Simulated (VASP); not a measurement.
# WSe2 in VASP: single point with PBEsol

Aim: the single point of WSe2 with PBEsol.

Program: VASP 6.6.1. These are calculated values, not measurements. Logs are shortened: lines on timing, memory, paths and dates and some standing lists are left out, and cuts for length are marked.

### Step 1. The cell of the first run

The cell holds a slab with vacuum, 3 atoms: a = 3.268 Å, b = 3.268 Å, c = 24.760 Å, α = 90.00°, β = 90.00°, γ = 120.00°.

### Step 2. Single point, PBEsol

The input, INCAR:

```
PREC = Accurate
ENCUT = 400
EDIFF = 1E-6
ISMEAR = 0
SIGMA = 0.04
LREAL = False
LASPH = True
NELM = 120
ALGO = Normal
ISIF = 2
LWAVE = False
LCHARG = False
LDIPOL = True
IDIPOL = 3
DIPOL = 0.5 0.5 0.371
GGA = PS
NBANDS = 20
GGA_COMPAT = False
NELMDL = -8
```

The input, KPOINTS:

```
Automatic mesh
0
Gamma
  12 12 1
```

The input, POSCAR:

```
WSe2
1.0
    3.2676534584      0.0000000000      0.0000000000
   -1.6338267292      2.8298709058      0.0000000000
    0.0000000000      0.0000000000     24.7600000000
Se W
2 1
Direct
    0.6666666667      0.3333333333      0.3029089943
    0.6666666667      0.3333333333      0.4382760742
    0.3333333333      0.6666666667      0.3706028441
```

Potentials or basis: VASP PAW PBE potentials, release 64 (Se, W_sv).

The run is started by

```sh
$ cat potpaw_PBE.64/Se/POTCAR potpaw_PBE.64/W_sv/POTCAR > POTCAR
$ mpirun -np 1 vasp_std > vasp.out
```

OUTCAR:

```text
PREC = Accurate
   ENCUT = 400
   EDIFF = 1E-6
   ISMEAR = 0
   LREAL = False
   LASPH = True
   NELM = 120
   ISIF = 2
   GGA = PS
   NELMDL = -8

 ion  position               nearest neighbor table
   1  0.667  0.333  0.303-   3 2.52   3 2.52   3 2.52
   2  0.667  0.333  0.438-   3 2.52   3 2.52   3 2.52
   3  0.333  0.667  0.371-   2 2.52   2 2.52   2 2.52   1 2.52   1 2.52   1 2.52

  LATTYP: Found a hexagonal cell.
 ALAT       =     3.2676534584
 C/A-ratio  =     7.5773028919

  Lattice vectors:

 A1 = (   3.2676534584,   0.0000000000,   0.0000000000)
 A2 = (  -1.6338267292,   2.8298709058,   0.0000000000)
 A3 = (   0.0000000000,   0.0000000000,  24.7600000000)

Analysis of symmetry for initial positions (statically):
=====================================================================
 Subroutine PRICEL returns:
 Original cell was already a primitive cell.

 Routine SETGRP: Setting up the symmetry group for a
 hexagonal supercell.

 Subroutine GETGRP returns: Found  6 space group operations
 (whereof  6 operations were pure point group operations)
 out of a pool of 24 trial point group operations.

The static configuration has the point symmetry C_3v.

Analysis of symmetry for dynamics (positions and initial velocities):
=====================================================================
 Subroutine PRICEL returns:
 Original cell was already a primitive cell.

 Routine SETGRP: Setting up the symmetry group for a
 hexagonal supercell.

 Subroutine GETGRP returns: Found  6 space group operations
 (whereof  6 operations were pure point group operations)
 out of a pool of 24 trial point group operations.

The dynamic configuration has the point symmetry C_3v.

 Subroutine INISYM returns: Found  6 space group operations
 (whereof  6 operations are pure point group operations),
 and found     1 'primitive' translations

----------------------------------------------------------------------------------------

                                     Primitive cell

  volume of cell :     228.9566

  direct lattice vectors                    reciprocal lattice vectors
     3.267653458  0.000000000  0.000000000     0.306030004  0.176686505  0.000000000
    -1.633826729  2.829870906  0.000000000     0.000000000  0.353373010  0.000000000
     0.000000000  0.000000000 24.760000000     0.000000000  0.000000000  0.040387722

  length of vectors
     3.267653458  3.267653458 24.760000000     0.353373010  0.353373010  0.040387722

  position of ions in fractional coordinates (direct lattice)
     0.666666667  0.333333333  0.302908994
     0.666666667  0.333333333  0.438276074
     0.333333333  0.666666667  0.370602844

  ion indices of the primitive-cell ions
   primitive index   ion index
                 1           1
                 2           2
                 3           3

----------------------------------------------------------------------------------------

 KPOINTS: Automatic mesh

Automatic generation of k-mesh.
 Grid dimensions read from file:
 generate k-points for:   12   12    1

 Generating k-lattice:

  Cartesian coordinates                     Fractional coordinates (reciprocal lattice)
     0.025502500  0.014723875  0.000000000     0.083333333 -0.000000000  0.000000000
     0.000000000  0.029447751  0.000000000     0.000000000  0.083333333  0.000000000
     0.000000000  0.000000000  0.040387722     0.000000000  0.000000000  1.000000000

  Length of vectors
     0.029447751  0.029447751  0.040387722

  Shift w.r.t. Gamma in fractional coordinates (k-lattice)
     0.000000000  0.000000000  0.000000000

 Subroutine IBZKPT returns following result:
 ===========================================

 Found     19 irreducible k-points:

 Following reciprocal coordinates:
            Coordinates               Weight
  0.000000  0.000000  0.000000      1.000000
  0.083333  0.000000  0.000000      6.000000
  0.166667  0.000000  0.000000      6.000000
  0.250000 -0.000000  0.000000      6.000000
  0.333333  0.000000  0.000000      6.000000
  0.416667  0.000000  0.000000      6.000000
[... 11 lines left out ...]
  0.333333  0.250000  0.000000     12.000000
  0.333333  0.333333  0.000000      2.000000
   k-points           NKPTS =     19   k-points in BZ     NKDIM =     19   number of bands    NBANDS=     20
   number of dos      NEDOS =    301   number of ions     NIONS =      3
   total plane-waves  NPLWV =  93312
   dimension x,y,z NGX =    24 NGY =   24 NGZ =  162
   dimension x,y,z NGXF=    48 NGYF=   48 NGZF=  324
   ions per type =               2   1
   NGX,Y,Z   is equivalent  to a cutoff of  12.21, 12.21, 10.88 a.u.
   NGXF,Y,Z  is equivalent  to a cutoff of  24.42, 24.42, 21.75 a.u.
 SYSTEM =  unknown system
   PREC   = accura    normal or accurate (medium, high low for compatibility)
   ISTART =      0    job   : 0-new  1-cont  2-samecut
   ICHARG =      2    charge: 1-file 2-atom 10-const
   ISPIN  =      1    spin polarized calculation?
   LNONCOLLINEAR =      F non collinear calculations
   LSORBIT =      F    spin-orbit coupling
   LASPH  =      T    aspherical Exc in radial PAW
   ENCUT  =  400.0 eV  29.40 Ry    5.42 a.u.   5.33  5.33 40.38*2*pi/ulx,y,z
   NELM   =    120;   NELMIN=  2; NELMDL= -8     # of ELM steps
   EDIFF  = 0.1E-05   stopping-criterion for ELM
   LREAL  =      F    real-space projection
   EDIFFG = 0.1E-04   stopping-criterion for IOM
   NSW    =      0    number of steps for IOM
   IBRION =     -1    ionic relax: 0-MD 1-quasi-New 2-CG
   NFREE  =      0    steps in history (QN), initial steepest desc. (CG)
   ISIF   =      2    stress and relaxation
   ISYM   =      2    0-nonsym 1-usesym 2-fastsym
   POTIM  = 0.5000    time-step for ionic-motion
   TEBEG  =    0.0;   TEEND  =   0.0 temperature during run
   PSTRESS=    0.0 pullay stress
   NELECT =      26.0000    total number of electrons
   NUPDOWN=      -1.0000    fix difference up-down
   EMIN   =  10.00;   EMAX   =-10.00  energy-range for DOS
   EFERMI =   0.00;   METHOD = LEGACY
   ISMEAR =     0;   SIGMA  =   0.04  broadening in eV -4-tet -1-fermi 0-gaus
   EFERMI_NEDOS =   21; number of points for ismear=-14 and -15
   IALGO  =     38    algorithm
   IMIX   =      4    mixing-type and parameters
     AMIX     =   0.40;   BMIX     =  1.00
     AMIX_MAG =   1.60;   BMIX_MAG =  1.00
  volume/ion in A,a.u.               =      76.32       515.03
  Fermi-wavevector in a.u.,A,eV,Ry     =   0.792772  1.498121  8.551087  0.628487
  Thomas-Fermi vector in A             =   1.898576
   LORBIT       =      0    0 simple, 1 ext, 2 COOP (PROOUT), +10 PAW based schemes
   GGA     = PS    functional components
   LHFCALC =     F    Hartree Fock is set to
   AEXX    =    0.0000 exact exchange contribution
   IVDW    =     0    specifies the selected vdW correction
   LEPSILON=     F    determine dielectric tensor
   LRPA    =     F    only Hartree local field effects (RPA)
 non-spin polarized calculation
 Gauss-broadening in eV      SIGMA  =   0.04
  energy-cutoff  :      400.00
  volume of cell :      228.96
 maximum number of plane-waves:      4221
 NGX is ok and might be reduce to    24
   NGX = 11   NGY = 11   NGZ = 81

 dipolmoment           0.000000      0.000000     -0.000000 electrons x Angstroem

 number of electron      25.9999998 magnetization

 dipolmoment           0.000000      0.000000      0.000024 electrons x Angstroem

 Free energy of the ion-electron system (eV)
  ---------------------------------------------------
  ext. energy  EPLUGINS =         0.00000000
  ---------------------------------------------------
  free energy    TOTEN  =       -23.23405918 eV

  energy without entropy =      -23.23405918  energy(sigma->0) =      -23.23405918

 E-fermi :  -2.0357     XC(G=0):  -3.2817

 val. band max:       -2.2229696369   @ k =   0.3333   0.3333   0.0000
 cond. band min:      -0.5467356804   @ k =   0.1667   0.1667   0.0000
 fundamental gap:      1.6762339565
 Fermi energy:        -2.0357314649

 k-point     1 :       0.0000    0.0000    0.0000
  band No.  band energies     occupation
      1     -76.1689      2.00000
      2     -40.4350      2.00000
      3     -40.2809      2.00000
      4     -40.2809      2.00000
      5     -17.1265      2.00000
      6     -15.8334      2.00000
[... 12 lines left out ...]
     19       2.6144      0.00000
     20       2.9585      0.00000

 k-point     2 :       0.0833    0.0000    0.0000
  band No.  band energies     occupation
      1     -76.1681      2.00000
      2     -40.4317      2.00000
      3     -40.2981      2.00000
      4     -40.2849      2.00000
      5     -17.0179      2.00000
      6     -15.7787      2.00000
[... 12 lines left out ...]
     19       2.7550      0.00000
     20       3.1654      0.00000

 k-point     3 :       0.1667    0.0000    0.0000
  band No.  band energies     occupation
      1     -76.1660      2.00000
      2     -40.4227      2.00000
      3     -40.3448      2.00000
      4     -40.2959      2.00000
      5     -16.7061      2.00000
      6     -15.6220      2.00000
[... 12 lines left out ...]
     19       3.1521      0.00000
     20       3.5969      0.00000

 k-point     4 :       0.2500   -0.0000    0.0000
  band No.  band energies     occupation
      1     -76.1631      2.00000
      2     -40.4104      2.00000
      3     -40.4080      2.00000
      4     -40.3108      2.00000
      5     -16.2359      2.00000
      6     -15.3881      2.00000
[... 314 lines left out ...]
 k-point    18 :       0.3333    0.2500    0.0000
  band No.  band energies     occupation
      1     -76.1563      2.00000
      2     -40.4889      2.00000
      3     -40.4132      2.00000
      4     -40.3812      2.00000
      5     -14.8095      2.00000
      6     -14.6858      2.00000
[... 12 lines left out ...]
     19       4.9379      0.00000
     20       6.2428      0.00000

 k-point    19 :       0.3333    0.3333    0.0000
  band No.  band energies     occupation
      1     -76.1560      2.00000
      2     -40.4692      2.00000
      3     -40.4433      2.00000
      4     -40.3796      2.00000
      5     -14.7149      2.00000
      6     -14.6352      2.00000
[... 12 lines left out ...]
     19       4.3130      0.00000
     20       6.4845      0.00000

------------------------ aborting loop because EDIFF is reached ----------------------------------------

 vacuum level on the upper side and lower side of the slab       (xc-potential included)        -0.010        -0.010

  FORCE on cell =-STRESS in cart. coord.  units (eV):
  Direction    XX          YY          ZZ          XY          YZ          ZX
  --------------------------------------------------------------------------------------
  -------------------------------------------------------------------------------------
  Total        0.1443424      0.1443424      0.0508653     -0.0000000      0.0000000     -0.0000000
  in kB        1.0100693      1.0100693      0.3559416     -0.0000000      0.0000000     -0.0000000
  external PRESSURE =       0.7920267 kB  Pullay stress =       0.0000000 kB

 VOLUME and BASIS-vectors are now :
 -----------------------------------------------------------------------------
  energy-cutoff  :      400.00
  volume of cell :      228.96
      direct lattice vectors                 reciprocal lattice vectors
     3.267653458  0.000000000  0.000000000     0.306030004  0.176686505  0.000000000
    -1.633826729  2.829870906  0.000000000     0.000000000  0.353373010  0.000000000
     0.000000000  0.000000000 24.760000000     0.000000000  0.000000000  0.040387722

 POSITION                                       TOTAL-FORCE (eV/Angst)
 -----------------------------------------------------------------------------------
      1.63383      0.94329      7.50003         0.000000     -0.000000     -0.019256
      1.63383      0.94329     10.85172         0.000000     -0.000000      0.027021
     -0.00000      1.88658      9.17613        -0.000000      0.000000     -0.007765
 -----------------------------------------------------------------------------------
    total drift:                                0.000000     -0.000000      0.000107

  FREE ENERGIE OF THE ION-ELECTRON SYSTEM (eV)
  ---------------------------------------------------
  free  energy   TOTEN  =       -23.2340591761 eV

  energy  without entropy=      -23.2340591761  energy(sigma->0) =      -23.23405918

 vacuum level on the upper side and lower side of the slab         2.867         2.868
```

It took 62 s on 1 thread of Intel Xeon (Emerald Rapids), shared host; peak memory 0.3 GiB.

Results:

| Quantity | Value |
| --- | --- |
| Free energy | -23.2341 eV |
| Largest force | 0.027 eV/Å |
| Band gap on the k mesh | 1.68 eV (least direct gap 1.70 eV) |

Forces on the atoms (eV/Å):
```
Se   0.000  0.000 -0.019
Se   0.000  0.000  0.027
W    0.000  0.000 -0.008
```

Caveat: the PAW data sets were made with another functional, which shifts forces and pressure a little; spin-orbit coupling is left out, which moves the levels of the heavy elements.
